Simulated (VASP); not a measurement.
Here is a VASP 6.6.1 calculation.

Contents of POSCAR:

```
SrCl2
1.0
    0.0000000000      3.4976509413      3.4976509413
    3.4976509413      0.0000000000      3.4976509413
    3.4976509413      3.4976509413      0.0000000000
Sr Cl
1 2
Direct
    0.0000000000      0.0000000000      0.0000000000
    0.2500000000      0.2500000000      0.2500000000
    0.7500000000      0.7500000000      0.7500000000
```

The input INCAR.step1:

```
ALGO = Normal ; EDIFF = 1E-4
ENCUT = 520 ; GGA = PE
ISMEAR = 0 ; LASPH = T
LCHARG = F ; LREAL = F
LWAVE = T ; NBANDS = 19
NELM = 60 ; PREC = Accurate
SIGMA = 0.01
```

INCAR.step2

```
ALGO = Normal ; EDIFF = 1E-6
ENCUT = 520 ; ISIF = 2
ISMEAR = 0 ; ISTART = 1
LASPH = T ; LCHARG = F
LMIXTAU = T ; LREAL = F
LWAVE = F ; METAGGA = R2SCAN
NBANDS = 19 ; NELM = 60
PREC = Accurate ; SIGMA = 0.01
```

File KPOINTS:

```
k-points
0
Gamma
  6 6 6
```

Potentials or basis: VASP PAW PBE potentials, release 64 (Sr_sv, Cl).

The run is started by

```sh
$ cat potpaw_PBE.64/Sr_sv/POTCAR potpaw_PBE.64/Cl/POTCAR > POTCAR
$ cp INCAR.step1 INCAR
$ mpirun -np 1 vasp_std > vasp.out
$ cp INCAR.step2 INCAR
$ mpirun -np 1 vasp_std > vasp.out
```

Problem. Predict the band gap on the k mesh.

Solution. 5.94 eV (least direct gap 5.99 eV).

Problem. What does it give for the pressure?

Solution. 0.0 GPa.

Caveat: the PAW data sets were made with another functional, which shifts forces and pressure a little. r2SCAN opens gaps a little over a GGA but as a rule still falls short of measured ones.

The r2SCAN single point behind this (3 atoms in its input) took 1.7 min of wall time on one MPI rank of AMD EPYC 7R13. The host was shared, so the time is rough.
